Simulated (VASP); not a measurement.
# InSb (R3m) in VASP: notebook

InSb is run at these levels: HSE06; tasks: single point.

Everything below comes from runs of VASP 6.6.1. Logs are shortened: lines on timing, memory, paths and dates and some standing lists are left out, and cuts for length are marked.

## 1. The cell of the first run

The structure is trigonal, space group R3m (No. 160). The conventional cell has a = 4.638 Å, b = 4.638 Å, c = 11.588 Å, α = 90.00°, β = 90.00°, γ = 120.00°. Within 3.8 Å of In (site symmetry 3m) lie 4 Sb at 2.85 to 2.87 Å. Sb (site symmetry 3m) has 4 In at 2.85 to 2.87 Å within 3.8 Å.

## 2. Single point, HSE06 (strain along [111] +2.0%)

POSCAR reads:

```
InSb
1.0
    0.0437268402      3.3232398524      3.3232398524
    3.3232398524      0.0437268402      3.3232398524
    3.3232398524      3.3232398524      0.0437268402
In Sb
1 1
Direct
    0.0009818584      0.0009818584      0.0009818584
    0.2490181416      0.2490181416      0.2490181416
```

INCAR.step1 reads:

```
PREC     = Accurate       # precision mode
ENCUT    = 520            # plane-wave cutoff, eV
EDIFF    = 1E-5           # SCF threshold, eV
ISMEAR   = -1             # smearing method
SIGMA    = 0.02           # smearing width, eV
LREAL    = False          # projectors in reciprocal space
LASPH    = True           # aspherical terms in the spheres
NELM     = 60             # most SCF steps
ALGO     = Normal         # electronic algorithm
ISIF     = 2              # what is computed and relaxed
LWAVE    = True           # write WAVECAR
LCHARG   = False          # write CHGCAR
NBANDS   = 16             # bands
GGA      = PE             # functional
```

INCAR.step2 reads:

```
PREC     = Accurate       # precision mode
ENCUT    = 520            # plane-wave cutoff, eV
EDIFF    = 1E-6           # SCF threshold, eV
ISMEAR   = -1             # smearing method
SIGMA    = 0.02           # smearing width, eV
LREAL    = False          # projectors in reciprocal space
LASPH    = True           # aspherical terms in the spheres
NELM     = 60             # most SCF steps
ALGO     = Normal         # electronic algorithm
ISIF     = 2              # what is computed and relaxed
LWAVE    = False          # write WAVECAR
LCHARG   = False          # write CHGCAR
GGA      = PE             # functional
LHFCALC  = True           # exact exchange
HFSCREEN = 0.2079         # screening, 1/A
PRECFOCK = Normal       
NBANDS   = 16             # bands
ISTART   = 1
```

KPOINTS reads:

```
regular mesh
0
Gamma
  4 4 4
```

Potentials or basis: VASP PAW PBE potentials, release 64 (In_d, Sb).

Launch:

```console
$ cat potpaw_PBE.64/In_d/POTCAR potpaw_PBE.64/Sb/POTCAR > POTCAR
$ cp INCAR.step1 INCAR
$ mpirun -np 1 vasp_std > vasp.out
$ cp INCAR.step2 INCAR
$ mpirun -np 1 vasp_std > vasp.out
```

OUTCAR:

```text
PREC = Accurate
   ENCUT = 520
   EDIFF = 1E-6
   ISMEAR = -1
   LREAL = False
   LASPH = True
   NELM = 60
   ISIF = 2
   GGA = PE
   LHFCALC = True
   HFSCREEN = 0.2079
   PRECFOCK = Normal
   ISTART = 1

 ion  position               nearest neighbor table
   1  0.001  0.001  0.001-   2 2.85   2 2.85   2 2.85   2 2.87
   2  0.249  0.249  0.249-   1 2.85   1 2.85   1 2.85   1 2.87

  LATTYP: Found a trigonal (rhomboedric) cell.
 ALAT       =     4.6999742839
 COS(alpha) =     0.5131134770

  Lattice vectors:

 A1 = (   0.0437268402,   3.3232398524,   3.3232398524)
 A2 = (   3.3232398524,   0.0437268402,   3.3232398524)
 A3 = (   3.3232398524,   3.3232398524,   0.0437268402)

Analysis of symmetry for initial positions (statically):
=====================================================================
 Subroutine PRICEL returns:
 Original cell was already a primitive cell.

 Routine SETGRP: Setting up the symmetry group for a
 trigonal (rhombohedral) supercell.

 Subroutine GETGRP returns: Found  6 space group operations
 (whereof  6 operations were pure point group operations)
 out of a pool of 12 trial point group operations.

The static configuration has the point symmetry C_3v.

Analysis of symmetry for dynamics (positions and initial velocities):
=====================================================================
 Subroutine PRICEL returns:
 Original cell was already a primitive cell.

 Routine SETGRP: Setting up the symmetry group for a
 trigonal (rhombohedral) supercell.

 Subroutine GETGRP returns: Found  6 space group operations
 (whereof  6 operations were pure point group operations)
 out of a pool of 12 trial point group operations.

The dynamic configuration has the point symmetry C_3v.

 Subroutine INISYM returns: Found  6 space group operations
 (whereof  6 operations are pure point group operations),
 and found     1 'primitive' translations

----------------------------------------------------------------------------------------

                                     Primitive cell

  volume of cell :      71.9545

  direct lattice vectors                    reciprocal lattice vectors
     0.043726840  3.323239852  3.323239852    -0.153458142  0.151465179  0.151465179
     3.323239852  0.043726840  3.323239852     0.151465179 -0.153458142  0.151465179
     3.323239852  3.323239852  0.043726840     0.151465179  0.151465179 -0.153458142

  length of vectors
     4.699974284  4.699974284  4.699974284     0.263501048  0.263501048  0.263501048

  position of ions in fractional coordinates (direct lattice)
     0.000981858  0.000981858  0.000981858
     0.249018142  0.249018142  0.249018142

  ion indices of the primitive-cell ions
   primitive index   ion index
                 1           1
                 2           2

----------------------------------------------------------------------------------------

 KPOINTS: regular mesh

Automatic generation of k-mesh.
 Grid dimensions read from file:
 generate k-points for:    4    4    4

 Generating k-lattice:

  Cartesian coordinates                     Fractional coordinates (reciprocal lattice)
    -0.038364536  0.037866295  0.037866295     0.250000000  0.000000000 -0.000000000
     0.037866295 -0.038364536  0.037866295     0.000000000  0.250000000 -0.000000000
     0.037866295  0.037866295 -0.038364536     0.000000000  0.000000000  0.250000000

  Length of vectors
     0.065875262  0.065875262  0.065875262

  Shift w.r.t. Gamma in fractional coordinates (k-lattice)
     0.000000000  0.000000000  0.000000000

 Subroutine IBZKPT returns following result:
 ===========================================

 Found     13 irreducible k-points:

 Following reciprocal coordinates:
            Coordinates               Weight
  0.000000  0.000000  0.000000      1.000000
  0.250000  0.000000 -0.000000      6.000000
  0.500000  0.000000 -0.000000      3.000000
  0.250000  0.250000 -0.000000      6.000000
  0.500000  0.250000  0.000000     12.000000
 -0.250000  0.250000  0.000000      6.000000
  0.500000  0.500000 -0.000000      3.000000
  0.250000  0.250000  0.250000      2.000000
  0.500000  0.250000  0.250000      6.000000
 -0.250000  0.250000  0.250000      6.000000
  0.500000  0.500000  0.250000      6.000000
 -0.250000  0.500000  0.250000      6.000000
  0.500000  0.500000  0.500000      1.000000
   k-points           NKPTS =     13   k-points in BZ     NKDIM =     64   number of bands    NBANDS=     16
   number of dos      NEDOS =    301   number of ions     NIONS =      2
   total plane-waves  NPLWV =  46656
   dimension x,y,z NGX =    36 NGY =   36 NGZ =   36
   dimension x,y,z NGXF=    72 NGYF=   72 NGZF=   72
   ions per type =               1   1
   NGX,Y,Z   is equivalent  to a cutoff of  12.73, 12.73, 12.73 a.u.
   NGXF,Y,Z  is equivalent  to a cutoff of  25.47, 25.47, 25.47 a.u.
 SYSTEM =  unknown system
   PREC   = accura    normal or accurate (medium, high low for compatibility)
[... 39 lines left out ...]
   NKREDZ  =     1    reduce k-point grid by
   AEXX    =    0.2500 exact exchange contribution
   HFSCREEN=    0.2079 screening length (either q_TF or 0.3 A-1)
   HFSCREENC=   0.2079 screening length for correlation (either q_TF or 0.3 A-1)
   ENCUTFOCK=  -1.0 apply spherical cutoff to Coloumb kernel
   IVDW    =     0    specifies the selected vdW correction
   LEPSILON=     F    determine dielectric tensor
   LRPA    =     F    only Hartree local field effects (RPA)
 non-spin polarized calculation
  energy-cutoff  :      520.00
  volume of cell :       71.95
 maximum number of plane-waves:      1956
 NGX is ok and might be reduce to    36
  NGX = 28; NGY = 28; NGZ = 28

 number of electron      18.0000002 magnetization

 Free energy of the ion-electron system (eV)
  ---------------------------------------------------
  ext. energy  EPLUGINS =         0.00000000
  ---------------------------------------------------
  free energy    TOTEN  =        -8.32722482 eV

  energy without entropy =       -8.32701023  energy(sigma->0) =       -8.32711753

 E-fermi :   4.2700     XC(G=0):  -7.0584

 val. band max:        4.1906184307   @ k =   0.0000   0.0000   0.0000
 cond. band min:       4.3351341945   @ k =   0.0000   0.0000   0.0000
 fundamental gap:      0.1445157638
 Fermi energy:         4.2700021212

 k-point     1 :       0.0000    0.0000    0.0000
  band No.  band energies     occupation
      1     -12.1584      2.00000
      2     -12.1584      2.00000
      3     -12.1575      2.00000
      4     -12.0829      2.00000
      5     -12.0829      2.00000
      6      -7.1935      2.00000
[... 8 lines left out ...]
     15      13.1320      0.00000
     16      13.1320      0.00000

 k-point     2 :       0.2500    0.0000   -0.0000
  band No.  band energies     occupation
      1     -12.1746      2.00000
      2     -12.1498      2.00000
      3     -12.1488      2.00000
      4     -12.0833      2.00000
      5     -12.0825      2.00000
      6      -6.6397      2.00000
[... 8 lines left out ...]
     15      12.0823      0.00000
     16      12.2500      0.00000

 k-point     3 :       0.5000    0.0000   -0.0000
  band No.  band energies     occupation
      1     -12.1908      2.00000
      2     -12.1428      2.00000
      3     -12.1414      2.00000
      4     -12.0822      2.00000
      5     -12.0804      2.00000
      6      -5.8000      2.00000
[... 8 lines left out ...]
     15      13.9876      0.00000
     16      14.3242      0.00000

 k-point     4 :       0.2500    0.2500   -0.0000
  band No.  band energies     occupation
      1     -12.1883      2.00000
      2     -12.1409      2.00000
      3     -12.1397      2.00000
      4     -12.0894      2.00000
      5     -12.0792      2.00000
      6      -6.4527      2.00000
[... 8 lines left out ...]
     15      13.7304      0.00000
     16      13.7910      0.00000
[... 115 lines left out ...]
 k-point    11 :       0.5000    0.5000    0.2500
  band No.  band energies     occupation
      1     -12.1994      2.00000
      2     -12.1332      2.00000
      3     -12.1324      2.00000
      4     -12.0898      2.00000
      5     -12.0796      2.00000
      6      -5.6045      2.00000
[... 8 lines left out ...]
     15      14.2626      0.00000
     16      14.7190      0.00000

 k-point    12 :      -0.2500    0.5000    0.2500
  band No.  band energies     occupation
      1     -12.2056      2.00000
      2     -12.1340      2.00000
      3     -12.1238      2.00000
      4     -12.0899      2.00000
      5     -12.0807      2.00000
      6      -5.1736      2.00000
[... 8 lines left out ...]
     15      14.6294      0.00000
     16      15.3851      0.00000

 k-point    13 :       0.5000    0.5000    0.5000
  band No.  band energies     occupation
      1     -12.1849      2.00000
      2     -12.1432      2.00000
      3     -12.1432      2.00000
      4     -12.0821      2.00000
      5     -12.0821      2.00000
      6      -5.8789      2.00000
[... 8 lines left out ...]
     15      14.0850      0.00000
     16      14.0850      0.00000

------------------------ aborting loop because EDIFF is reached ----------------------------------------

  FORCE on cell =-STRESS in cart. coord.  units (eV):
  Direction    XX          YY          ZZ          XY          YZ          ZX
  --------------------------------------------------------------------------------------
  -------------------------------------------------------------------------------------
  Total       -0.6185983     -0.6185983     -0.6185983     -0.1594459     -0.1594459     -0.1594459
  in kB      -13.7740322    -13.7740322    -13.7740322     -3.5503052     -3.5503052     -3.5503052
  external PRESSURE =     -13.7740322 kB  Pullay stress =       0.0000000 kB

 VOLUME and BASIS-vectors are now :
 -----------------------------------------------------------------------------
  energy-cutoff  :      520.00
  volume of cell :       71.95
      direct lattice vectors                 reciprocal lattice vectors
     0.043726840  3.323239852  3.323239852    -0.153458142  0.151465179  0.151465179
     3.323239852  0.043726840  3.323239852     0.151465179 -0.153458142  0.151465179
     3.323239852  3.323239852  0.043726840     0.151465179  0.151465179 -0.153458142

 POSITION                                       TOTAL-FORCE (eV/Angst)
 -----------------------------------------------------------------------------------
      0.00657      0.00657      0.00657        -0.015484     -0.015484     -0.015484
      1.66598      1.66598      1.66598         0.015484      0.015484      0.015484
 -----------------------------------------------------------------------------------
    total drift:                                0.000139      0.000127      0.000074

  FREE ENERGIE OF THE ION-ELECTRON SYSTEM (eV)
  ---------------------------------------------------
  free  energy   TOTEN  =        -8.3272248244 eV

  energy  without entropy=       -8.3270102316  energy(sigma->0) =       -8.32711753
```

Wall time 23 min (1 thread of Intel Xeon Platinum 8259CL at 2.50GHz (Skylake/Cascade Lake), shared host); peak memory 0.33 GiB.

What came out:

```
Free energy            : -8.3272 eV
Pressure               : -1.4 GPa
Largest force          : 0.027 eV/Å
Band gap on the k mesh : 0.14 eV
```

Forces on the atoms (eV/Å):
```
In  -0.015 -0.015 -0.015
Sb   0.015  0.015  0.015
```

Stress tensor (GPa, compression positive):
```
-1.38 -0.36 -0.36
-0.36 -1.38 -0.36
-0.36 -0.36 -1.38
```

Caveat: the cell differs from its parent crystal (strain along [111] +2.0%); the PAW data sets were made with another functional, which shifts forces and pressure a little; spin-orbit coupling is left out, which moves the levels of the heavy elements.

## 3. Single point, HSE06 (epitaxial 111 strain +2.0%)

POSCAR reads:

```
InSb
1.0
   -0.0706465738      3.2744566987      3.2744566987
    3.2744566987     -0.0706465738      3.2744566987
    3.2744566987      3.2744566987     -0.0706465738
In Sb
1 1
Direct
   -0.0017618788     -0.0017618788     -0.0017618788
    0.2517618788      0.2517618788      0.2517618788
```

INCAR.step1 reads:

```
ALGO = Normal
EDIFF = 1E-5
ENCUT = 520
GGA = PE
ISIF = 2
ISMEAR = 0
LASPH = True
LREAL = False
LWAVE = True
NBANDS = 16
NELM = 80
PREC = Accurate
SIGMA = 0.01
```

INCAR.step2 reads:

```
ALGO = Normal
EDIFF = 1E-6
ENCUT = 520
GGA = PE
HFSCREEN = 0.2079
ISIF = 2
ISMEAR = 0
ISTART = 1
LASPH = True
LCHARG = True
LELF = True
LHFCALC = True
LREAL = False
LVHAR = True
LWAVE = False
NBANDS = 16
NELM = 80
PREC = Accurate
PRECFOCK = Normal
SIGMA = 0.01
```

KPOINTS reads:

```
k-points
0
Gamma
  4 4 4
```

Potentials or basis: VASP PAW PBE potentials, release 64 (In_d, Sb).

Launch:

```console
$ cat potpaw_PBE.64/In_d/POTCAR potpaw_PBE.64/Sb/POTCAR > POTCAR
$ cp INCAR.step1 INCAR
$ mpirun -np 1 vasp_std > vasp.out
$ cp INCAR.step2 INCAR
$ mpirun -np 1 vasp_std > vasp.out
```

It took 29 min on 1 thread of Intel Xeon Platinum 8259CL at 2.50GHz (Skylake/Cascade Lake), shared host; peak memory 0.33 GiB.

The run converged. Its results:

| Quantity | Value |
| --- | --- |
| Free energy | -8.3197 eV |
| Pressure | -1.4 GPa |
| Largest force | 0.013 eV/Å |
| Band gap on the k mesh | 0.23 eV |

Forces in eV/Å, atoms in the order of the input:
```
In  -0.008 -0.008 -0.008
Sb   0.008  0.008  0.008
```

Stress tensor (GPa, compression positive):
```
-1.38  0.47  0.47
 0.47 -1.38  0.47
 0.47  0.47 -1.38
```

Levels at points of the mesh, in eV from the valence-band top:
```csv
k point,band 5,band 6,band 7,band 8,band 9,band 10,band 11,band 12,band 13,band 14
"(0.00, 0.00, 0.00)",-16.21,-11.30,-0.07,-0.07,0.00,0.23,3.56,3.56,3.83,6.51
"(0.50, 0.00, 0.00)",-16.21,-9.98,-5.78,-1.00,-0.88,1.12,4.51,4.58,6.93,8.81
"(0.50, 0.50, 0.00)",-16.20,-9.34,-6.11,-2.32,-2.13,1.83,2.12,8.71,8.89,9.50
"(0.50, 0.50, 0.50)",-16.21,-9.85,-5.72,-1.11,-1.11,0.77,4.38,4.38,6.76,9.08
```

Caveat: the cell differs from its parent crystal (epitaxial 111 strain +2.0%); the PAW data sets were made with another functional, which shifts forces and pressure a little; spin-orbit coupling is left out, which moves the levels of the heavy elements.

## 4. Single point, HSE06 (strain along [111] +2.0%)

POSCAR reads:

```
InSb
1.0
    0.0437268402      3.3232398524      3.3232398524
    3.3232398524      0.0437268402      3.3232398524
    3.3232398524      3.3232398524      0.0437268402
In Sb
1 1
Direct
    0.0009818584      0.0009818584      0.0009818584
    0.2490181416      0.2490181416      0.2490181416
```

INCAR.step1 reads:

```
PREC     = Accurate       # precision mode
ENCUT    = 520            # plane-wave cutoff, eV
EDIFF    = 1E-5           # SCF threshold, eV
ISMEAR   = -1             # smearing method
SIGMA    = 0.02           # smearing width, eV
LREAL    = False          # projectors in reciprocal space
LASPH    = True           # aspherical terms in the spheres
NELM     = 60             # most SCF steps
ALGO     = Normal         # electronic algorithm
ISIF     = 2              # what is computed and relaxed
LWAVE    = True           # write WAVECAR
LCHARG   = False          # write CHGCAR
NBANDS   = 16             # bands
GGA      = PE             # functional
```

INCAR.step2 reads:

```
PREC     = Accurate       # precision mode
ENCUT    = 520            # plane-wave cutoff, eV
EDIFF    = 1E-6           # SCF threshold, eV
ISMEAR   = -1             # smearing method
SIGMA    = 0.02           # smearing width, eV
LREAL    = False          # projectors in reciprocal space
LASPH    = True           # aspherical terms in the spheres
NELM     = 60             # most SCF steps
ALGO     = Normal         # electronic algorithm
ISIF     = 2              # what is computed and relaxed
LWAVE    = False          # write WAVECAR
LCHARG   = False          # write CHGCAR
GGA      = PE             # functional
LHFCALC  = True           # exact exchange
HFSCREEN = 0.2079         # screening, 1/A
PRECFOCK = Normal       
NBANDS   = 16             # bands
ISTART   = 1
```

KPOINTS reads:

```
regular mesh
0
Gamma
  4 4 4
```

Launch:

```console
$ cat potpaw_PBE.64/In_d/POTCAR potpaw_PBE.64/Sb/POTCAR > POTCAR
$ cp INCAR.step1 INCAR
$ mpirun -np 1 vasp_std > vasp.out
$ cp INCAR.step2 INCAR
$ mpirun -np 1 vasp_std > vasp.out
```

It took 30 min on 1 thread of Oxide Virtual Turin-like, shared host; peak memory 0.3 GiB.

It converged, with:

| Item | Value |
| --- | --- |
| Free energy | -8.3272 eV |
| Pressure | -1.4 GPa |
| Largest force | 0.027 eV/Å |
| Band gap on the k mesh | 0.14 eV |

Forces on the atoms (eV/Å):
```
In  -0.015 -0.015 -0.015
Sb   0.015  0.015  0.015
```

Stress tensor (GPa, compression positive):
```
-1.38 -0.36 -0.36
-0.36 -1.38 -0.36
-0.36 -0.36 -1.38
```

Levels at points of the mesh, in eV from the valence-band top:
```
           k point  band 7  band 8  band 9  band 10  band 11  band 12
(0.00, 0.00, 0.00)   -0.14    0.00    0.00     0.14     3.50     3.65
(0.50, 0.00, 0.00)   -5.83   -1.10   -1.03     0.96     4.42     4.46
(0.50, 0.50, 0.00)   -6.18   -2.35   -2.23     1.84     2.02     8.84
(0.50, 0.50, 0.50)   -5.87   -0.96   -0.96     1.18     4.53     4.53
```

Caveat: the cell differs from its parent crystal (strain along [111] +2.0%); the PAW data sets were made with another functional, which shifts forces and pressure a little; spin-orbit coupling is left out, which moves the levels of the heavy elements.
